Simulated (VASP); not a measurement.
# Hf4F in VASP: notebook

Hf4F is run at these levels: PBE; tasks: single point.

All numbers are computed with VASP 6.6.1; they aren't measurements. Logs are shortened: lines on timing, memory, paths and dates and some standing lists are left out, and cuts for length are marked.

### Step 1. The cell of the first run

The cell holds a slab with vacuum, 5 atoms: a = 3.205 Å, b = 3.205 Å, c = 24.528 Å, α = 90.00°, β = 90.00°, γ = 120.00°.

### Step 2. Single point, PBE

Contents of INCAR:

```
PREC = Accurate
ENCUT = 640
EDIFF = 1E-6
ISMEAR = 0
SIGMA = 0.1
LREAL = F
LASPH = T
NELM = 300
ALGO = Normal
ISIF = 2
LWAVE = F
LCHARG = F
LDIPOL = T
IDIPOL = 3
DIPOL = 0.5 0.5 0.372
GGA = PE
NBANDS = 32
GGA_COMPAT = F
NELMDL = -8
AMIX = 0.1
BMIX = 1E-4
AMIX_MAG = 0.4
BMIX_MAG = 1E-4
KPAR = 4
```

Contents of KPOINTS:

```
regular mesh
0
Gamma
  9 9 1
```

Contents of POSCAR:

```
Hf4F
1.0
    3.2048170381      0.0000000000      0.0000000000
   -1.6024085190      2.7754529695      0.0000000000
    0.0000000000      0.0000000000     24.5281466259
Hf F
4 1
Direct
    0.6666666667      0.3333333333      0.1630779553
    0.3333333333      0.6666666667      0.2663815885
    0.6666666667      0.3333333333      0.3732987945
    0.3333333333      0.6666666667      0.4699966451
    1.2222222222     -0.2222222222      0.5870050781
```

Potentials or basis: VASP PAW PBE potentials, release 64 (Hf_pv, F).

On the command line:

```sh
> cat potpaw_PBE.64/Hf_pv/POTCAR potpaw_PBE.64/F/POTCAR > POTCAR
> mpirun -np 4 vasp_std > vasp.out
```

OUTCAR:

```text
PREC = Accurate
   ENCUT = 640
   EDIFF = 1E-6
   ISMEAR = 0
   LREAL = F
   LASPH = T
   NELM = 300
   ISIF = 2
   GGA = PE
   NELMDL = -8
   AMIX = 0.1
   AMIX_MAG = 0.4

 ion  position               nearest neighbor table
   1  0.667  0.333  0.163-   2 3.14   2 3.14   2 3.14
   2  0.333  0.667  0.266-   1 3.14   1 3.14   1 3.14   3 3.21   3 3.21   3 3.21
   3  0.667  0.333  0.373-   4 3.01   4 3.01   4 3.01   2 3.21   2 3.21   2 3.21
   4  0.333  0.667  0.470-   3 3.01   3 3.01   3 3.01
   5  0.222  0.778  0.587-

  LATTYP: Found a hexagonal cell.
 ALAT       =     3.2048170381
 C/A-ratio  =     7.6535247829

  Lattice vectors:

 A1 = (   3.2048170381,   0.0000000000,   0.0000000000)
 A2 = (  -1.6024085190,   2.7754529695,   0.0000000000)
 A3 = (   0.0000000000,   0.0000000000,  24.5281466259)

Analysis of symmetry for initial positions (statically):
=====================================================================
 Subroutine PRICEL returns:
 Original cell was already a primitive cell.

 Routine SETGRP: Setting up the symmetry group for a
 hexagonal supercell.

 Subroutine GETGRP returns: Found  2 space group operations
 (whereof  2 operations were pure point group operations)
 out of a pool of 24 trial point group operations.

The static configuration has the point symmetry C_1h.

Analysis of symmetry for dynamics (positions and initial velocities):
=====================================================================
 Subroutine PRICEL returns:
 Original cell was already a primitive cell.

 Routine SETGRP: Setting up the symmetry group for a
 hexagonal supercell.

 Subroutine GETGRP returns: Found  2 space group operations
 (whereof  2 operations were pure point group operations)
 out of a pool of 24 trial point group operations.

The dynamic configuration has the point symmetry C_1h.

 Subroutine INISYM returns: Found  2 space group operations
 (whereof  2 operations are pure point group operations),
 and found     1 'primitive' translations

----------------------------------------------------------------------------------------

                                     Primitive cell

  volume of cell :     218.1734

  direct lattice vectors                    reciprocal lattice vectors
     3.204817038  0.000000000  0.000000000     0.312030293  0.180150774  0.000000000
    -1.602408519  2.775452969  0.000000000     0.000000000  0.360301548  0.000000000
[... 98 lines left out ...]
   POTIM  = 0.5000    time-step for ionic-motion
   TEBEG  =    0.0;   TEEND  =   0.0 temperature during run
   PSTRESS=    0.0 pullay stress
   NELECT =      47.0000    total number of electrons
   NUPDOWN=      -1.0000    fix difference up-down
   EMIN   =  10.00;   EMAX   =-10.00  energy-range for DOS
   EFERMI =   0.00;   METHOD = LEGACY
   ISMEAR =     0;   SIGMA  =   0.10  broadening in eV -4-tet -1-fermi 0-gaus
   EFERMI_NEDOS =   21; number of points for ismear=-14 and -15
   IALGO  =     38    algorithm
   IMIX   =      4    mixing-type and parameters
     AMIX     =   0.10;   BMIX     =  0.00
     AMIX_MAG =   0.40;   BMIX_MAG =  0.00
  volume/ion in A,a.u.               =      43.63       294.46
  Fermi-wavevector in a.u.,A,eV,Ry     =   0.981387  1.854552 13.104041  0.963120
  Thomas-Fermi vector in A             =   2.112389
   LORBIT       =      0    0 simple, 1 ext, 2 COOP (PROOUT), +10 PAW based schemes
   GGA     = PE    functional components
   LHFCALC =     F    Hartree Fock is set to
   AEXX    =    0.0000 exact exchange contribution
   IVDW    =     0    specifies the selected vdW correction
   LEPSILON=     F    determine dielectric tensor
   LRPA    =     F    only Hartree local field effects (RPA)
 non-spin polarized calculation
 Gauss-broadening in eV      SIGMA  =   0.10
  energy-cutoff  :      640.00
  volume of cell :      218.17
 maximum number of plane-waves:      8117
   NGX = 13   NGY = 13   NGZ =101

 dipolmoment           0.000000      0.000000     -0.024291 electrons x Angstroem

 number of electron      46.9999998 magnetization

 dipolmoment           0.000000      0.000000      0.318821 electrons x Angstroem

 Free energy of the ion-electron system (eV)
  ---------------------------------------------------
  ext. energy  EPLUGINS =         0.00000000
  ---------------------------------------------------
  free energy    TOTEN  =       -40.36913477 eV

  energy without entropy =      -40.31134828  energy(sigma->0) =      -40.34024152

 E-fermi :  -2.2252     XC(G=0):  -5.9531

 val. band max:       -2.2256110308   @ k =  -0.2222  -0.4444   0.0000
 cond. band min:      -2.2239568294   @ k =   0.1111  -0.0000   0.0000
 fundamental gap:      0.0016542014
 Fermi energy:        -2.2251870997

 k-point     1 :       0.0000    0.0000    0.0000
  band No.  band energies     occupation
      1     -33.4927      2.00000
      2     -33.3368      2.00000
      3     -33.0195      2.00000
      4     -33.0127      2.00000
      5     -32.8406      2.00000
      6     -32.8402      2.00000
[... 829 lines left out ...]
     31       0.7688      0.00000
     32       1.3468      0.00000

 [... further k-points ...]

------------------------ aborting loop because EDIFF is reached ----------------------------------------

 vacuum level on the upper side and lower side of the slab       (xc-potential included)         3.067        -3.355

  FORCE on cell =-STRESS in cart. coord.  units (eV):
  Direction    XX          YY          ZZ          XY          YZ          ZX
  --------------------------------------------------------------------------------------
  -------------------------------------------------------------------------------------
  Total       -0.7074520     -0.6510842     -9.0814384      0.0488160     -0.1460950      0.2530441
  in kB       -5.1952412     -4.7812987    -66.6904081      0.3584847     -1.0728626      1.8582535
  external PRESSURE =     -25.5556493 kB  Pullay stress =       0.0000000 kB

 VOLUME and BASIS-vectors are now :
 -----------------------------------------------------------------------------
  energy-cutoff  :      640.00
  volume of cell :      218.17
      direct lattice vectors                 reciprocal lattice vectors
     3.204817038  0.000000000  0.000000000     0.312030293  0.180150774  0.000000000
    -1.602408519  2.775452969  0.000000000     0.000000000  0.360301548  0.000000000
     0.000000000  0.000000000 24.528146626     0.000000000  0.000000000  0.040769489

 POSITION                                       TOTAL-FORCE (eV/Angst)
 -----------------------------------------------------------------------------------
      1.60241      0.92515      4.00000        -0.000547      0.000316      0.718629
     -0.00000      1.85030      6.53385         0.001247     -0.000720     -0.703958
      1.60241      0.92515      9.15633         0.008171     -0.004718     -0.240105
     -0.00000      1.85030     11.52815        -0.102308      0.059068      2.928593
     -0.53414      2.15869     14.39815         0.093437     -0.053946     -2.703159
 -----------------------------------------------------------------------------------
    total drift:                                0.000097     -0.000056     -0.005416

  FREE ENERGIE OF THE ION-ELECTRON SYSTEM (eV)
  ---------------------------------------------------
  free  energy   TOTEN  =       -40.3691347671 eV

  energy  without entropy=      -40.3113482761  energy(sigma->0) =      -40.34024152

 vacuum level on the upper side and lower side of the slab         8.510         1.972
```

OSZICAR:

```text
N       E                     dE             d eps       ncg     rms          rms(c)
DAV:   1     0.233495164981E+03    0.23350E+03   -0.27485E+04  1968   0.146E+03
DAV:   2    -0.272484448589E+02   -0.26074E+03   -0.24899E+03  1960   0.331E+02
DAV:   3    -0.456980158971E+02   -0.18450E+02   -0.17699E+02  2072   0.620E+01
[... 13 lines left out ...]
DAV: 198    -0.403691583774E+02    0.59176E-05   -0.28429E-05  1944   0.264E-02    0.292E-01
DAV: 199    -0.403691296928E+02    0.28685E-04   -0.20932E-04  2000   0.454E-02    0.889E-02
DAV: 200    -0.403691513699E+02   -0.21677E-04   -0.25750E-05  2208   0.226E-02    0.130E-01
DAV: 201    -0.403691346019E+02    0.16768E-04   -0.16983E-05  1896   0.204E-02    0.998E-02
DAV: 202    -0.403691347671E+02   -0.16517E-06   -0.31094E-06  1784   0.101E-02
   1 F= -.40369135E+02 E0= -.40340242E+02  d E =-.577865E-01
```

stdout:

```text
POSCAR found type information on POSCAR HfF
 POSCAR found :  2 types and       5 ions
 scaLAPACK will be used
 LDA part: xc-table for (Slater+PW92), standard interpolation
 POSCAR, INCAR and KPOINTS ok, starting setup
 FFT: planning ... GRIDC
 FFT: planning ... GRID_SOFT
 FFT: planning ... GRID
 WAVECAR not read
 entering main loop
```

It took 19 min on 4 MPI ranks of Intel Xeon Platinum 8259CL at 2.50GHz (Skylake/Cascade Lake), shared host; peak memory 0.52 GiB.

What came out:

```yaml
Free_energy: -40.3691 eV
Largest_force: 2.931 eV/Å
Band_gap_on_the_k_mesh: zero (an odd number of electrons rules out a gap without spin polarisation)
```

Forces in eV/Å, atoms in the order of the input:
```
Hf  -0.001  0.000  0.719
Hf   0.001 -0.001 -0.704
Hf   0.008 -0.005 -0.240
Hf  -0.102  0.059  2.929
F    0.093 -0.054 -2.703
```

Levels at points of the mesh, in eV from the Fermi level:
```
           k point  band 20  band 21  band 22  band 23  band 24  band 25  band 26  band 27  band 28  band 29
(0.00, 0.00, 0.00)     0.01     0.03     0.29     0.71     0.94     0.94     1.16     1.16     1.28     1.29
```

Caveat: spin-orbit coupling is left out, which moves the levels of the heavy elements.

### Step 3. Single point, PBE

Contents of INCAR:

```
  ALGO = Normal
  AMIX = 0.1
  AMIX_MAG = 0.4
  BMIX = 1E-4
  BMIX_MAG = 1E-4
  DIPOL = 0.5 0.5 0.362
  EDIFF = 1E-6
  ENCUT = 640
  GGA = PE
  GGA_COMPAT = F
  IDIPOL = 3
  ISIF = 2
  ISMEAR = 0
  KPAR = 4
  LASPH = T
  LCHARG = F
  LDIPOL = T
  LREAL = F
  LWAVE = F
  NBANDS = 32
  NELM = 300
  NELMDL = -8
  PREC = Accurate
  SIGMA = 0.1
```

Contents of KPOINTS:

```
k-points
0
Gamma
  9 9 1
```

POSCAR, as its differences from that of step 2:

```diff
@@ -12,2 +12,2 @@
     0.3333333333      0.6666666667      0.4699966451
-    1.2222222222     -0.2222222222      0.5870050781
+    0.7777777778      0.2222222222      0.5397124711
```

Potentials or basis: VASP PAW PBE potentials, release 64 (Hf_pv, F).

On the command line:

```sh
> cat potpaw_PBE.64/Hf_pv/POTCAR potpaw_PBE.64/F/POTCAR > POTCAR
> mpirun -np 4 vasp_std > vasp.out
```

OUTCAR:

```text
AMIX = 0.1
   AMIX_MAG = 0.4
   EDIFF = 1E-6
   ENCUT = 640
   GGA = PE
   ISIF = 2
   ISMEAR = 0
   LASPH = T
   LREAL = F
   NELM = 300
   NELMDL = -8
   PREC = Accurate

 ion  position               nearest neighbor table
   1  0.667  0.333  0.163-   2 3.14   2 3.14   2 3.14
   2  0.333  0.667  0.266-   1 3.14   1 3.14   1 3.14   3 3.21   3 3.21   3 3.21
   3  0.667  0.333  0.373-   4 3.01   4 3.01   4 3.01   2 3.21   2 3.21   2 3.21
[... 1052 lines left out ...]
  -------------------------------------------------------------------------------------
  Total       -1.6859857     -2.6580173     -4.7372074     -0.8418041     -0.1823649      0.3158644
  in kB      -12.3811963    -19.5194034    -34.7881341     -6.1818687     -1.3392143      2.3195800
  external PRESSURE =     -22.2295779 kB  Pullay stress =       0.0000000 kB

 VOLUME and BASIS-vectors are now :
 -----------------------------------------------------------------------------
  energy-cutoff  :      640.00
  volume of cell :      218.17
      direct lattice vectors                 reciprocal lattice vectors
     3.204817038  0.000000000  0.000000000     0.312030293  0.180150774  0.000000000
    -1.602408519  2.775452969  0.000000000     0.000000000  0.360301548  0.000000000
     0.000000000  0.000000000 24.528146626     0.000000000  0.000000000  0.040769489

 POSITION                                       TOTAL-FORCE (eV/Angst)
 -----------------------------------------------------------------------------------
      1.60241      0.92515      4.00000         0.004488     -0.002591      0.715835
     -0.00000      1.85030      6.53385        -0.007258      0.004190     -0.762502
      1.60241      0.92515      9.15633        -0.081742      0.047194     -0.332687
     -0.00000      1.85030     11.52815         0.014443     -0.008339      2.639220
      2.13654      0.61677     13.23815         0.070069     -0.040454     -2.259867
 -----------------------------------------------------------------------------------
    total drift:                               -0.000088      0.000051     -0.000225

  FREE ENERGIE OF THE ION-ELECTRON SYSTEM (eV)
  ---------------------------------------------------
  free  energy   TOTEN  =       -44.1580254830 eV

  energy  without entropy=      -44.1233460535  energy(sigma->0) =      -44.14068577

 vacuum level on the upper side and lower side of the slab         5.580         3.398
```

OSZICAR:

```text
N       E                     dE             d eps       ncg     rms          rms(c)
DAV:   1     0.239969489942E+03    0.23997E+03   -0.27586E+04  1976   0.146E+03
DAV:   2    -0.285736338546E+02   -0.26854E+03   -0.25784E+03  1968   0.334E+02
DAV:   3    -0.471190544111E+02   -0.18545E+02   -0.17846E+02  2032   0.634E+01
[... 13 lines left out ...]
DAV: 100    -0.441580699120E+02    0.63031E-05   -0.35461E-05  1992   0.283E-02    0.265E-01
DAV: 101    -0.441580513331E+02    0.18579E-04   -0.31035E-05  1824   0.295E-02    0.191E-01
DAV: 102    -0.441580311987E+02    0.20134E-04   -0.24065E-05  1888   0.259E-02    0.689E-02
DAV: 103    -0.441580255334E+02    0.56653E-05   -0.98488E-06  2008   0.133E-02    0.469E-02
DAV: 104    -0.441580254830E+02    0.50382E-07   -0.32319E-06  1576   0.905E-03
   1 F= -.44158025E+02 E0= -.44140686E+02  d E =-.346794E-01
```

stdout:

```text
POSCAR found type information on POSCAR HfF
 POSCAR found :  2 types and       5 ions
 scaLAPACK will be used
 LDA part: xc-table for (Slater+PW92), standard interpolation
 POSCAR, INCAR and KPOINTS ok, starting setup
 FFT: planning ... GRIDC
 FFT: planning ... GRID_SOFT
 FFT: planning ... GRID
 WAVECAR not read
 entering main loop
```

It took 22 min on 4 MPI ranks of AMD EPYC 7R43 (Zen 3), shared host; peak memory 0.46 GiB.

What came out:

| Item | Value |
| --- | --- |
| Free energy | -44.1580 eV |
| Largest force | 2.639 eV/Å |
| Band gap on the k mesh | zero (an odd number of electrons rules out a gap without spin polarisation) |

Forces in eV/Å, atoms in the order of the input:
```
Hf   0.004 -0.003  0.716
Hf  -0.007  0.004 -0.763
Hf  -0.082  0.047 -0.333
Hf   0.014 -0.008  2.639
F    0.070 -0.040 -2.260
```

Caveat: spin-orbit coupling is left out, which moves the levels of the heavy elements.
